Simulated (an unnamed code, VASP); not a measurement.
## SiC in VASP and in the unnamed code

```
Si C
1.0
     3.07600    0.00000    0.00000
    -1.53800    2.66389    0.00000
     0.00000    0.00000    5.04800
Si C
2 2
Direct
  0.33333 0.66667 0.00000
  0.66667 0.33333 0.50000
  0.33333 0.66667 0.38500
  0.66667 0.33333 0.88500
```

Alike in both runs: task relaxation of cell and atoms; functional r2SCAN; k mesh 12 × 12 × 6; occupations fermi-dirac, width 0.02 eV; no spin polarisation.

|  | VASP | unnamed code |
| --- | --- | --- |
| version | VASP 6.6.1 | unnamed code |
| potentials or method | VASP PAW PBE potentials, release 64 (Si, C) | PAW plane waves |
| plane-wave cutoff (eV) | 600 | 500 |
| valence electrons in the cell | 16 | 16 |

|  | VASP | unnamed code | unnamed code less VASP |
| --- | --- | --- | --- |
| gap on the k mesh at the Fermi level, each at its own relaxed structure (eV) | 2.66 | 2.65 | -0.007 |
| relaxed volume (Å³/atom) | 10.32 | 10.34 | +0.018 |
| relaxed length of the cell vector where the two differ most in proportion (Å) | 3.074 | 3.076 | +0.0018 |

VASP's potentials were made for PBE, not for r2SCAN.

Time and hardware:

|  | VASP | unnamed code |
| --- | --- | --- |
| wall time | not given | 37 s |
| run on | 1 core | 2 threads |
| processor | Intel Xeon Platinum 8488C (Sapphire Rapids) | Arm Neoverse V1 |
| launch command | `mpirun -np 1 vasp_std > vasp.out` | `dft run input.yaml --threads 2 --pin off --max-ram 5632MiB --backend cpu --events-out ev --progress --plain --runs-dir out` |

Each run was timed once on a shared host, so it is rough. The unnamed code's time covers its whole relaxation, of 7 steps. The unnamed code was a development build.
